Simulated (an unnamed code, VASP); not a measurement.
# One calculation of Li2YAl3, two programs

```xyz
6
Lattice="5.0900 0.0000 0.0000 -2.5450 4.4081 0.0000 0.0000 0.0000 5.7787" Properties=species:S:1:pos:R:3 pbc="T T T"
Li    0.0000    2.9387    0.0000
Li    2.5450    1.4694    0.0000
Y     0.0000    0.0000    2.8894
Al    0.0000    2.9387    2.8894
Al    2.5450    1.4694    2.8894
Al    0.0000    0.0000    0.0000
```

Alike in both runs: task relaxation of cell and atoms; functional PBE; k mesh 12 × 12 × 8; occupations gaussian, width 0.1 eV; no spin polarisation.

```csv
,VASP,unnamed code
version,VASP 6.6.1,unnamed code
potentials or method,"VASP PAW PBE potentials, release 64 (Li_sv, Y_sv, Al)","scalar-relativistic, plane waves, PAW"
plane-wave cutoff (eV),600,420
valence electrons in the cell,26,26
```

|  | VASP | unnamed code | unnamed code less VASP |
| --- | --- | --- | --- |
| gap on the k mesh at the Fermi level, each at its own relaxed structure (eV) | none | none | - |
| relaxed volume (Å³/atom) | 21.69 | 21.73 | +0.037 |
| relaxed length of the cell vector where the two differ most in proportion (Å) | 5.754 | 5.758 | +0.0041 |

A gap of «none» marks a metal or a gap that the smearing closes.

Noted on VASP's run: the cutoff is under 1.25 times that of the potentials, so the pressure is a little rough.

Run times:

- unnamed code: 53 s of wall time on 1 thread of an Arm Neoverse V1, started by `dft run input.yaml --threads 1 --pin off --max-ram 2048MiB --backend cpu --events-out ev --progress --plain --runs-dir out`.

Each time is that of a single run on a host shared with other jobs, which can slow it. The unnamed code's time covers its whole relaxation, of 4 steps. The unnamed code was a development build.
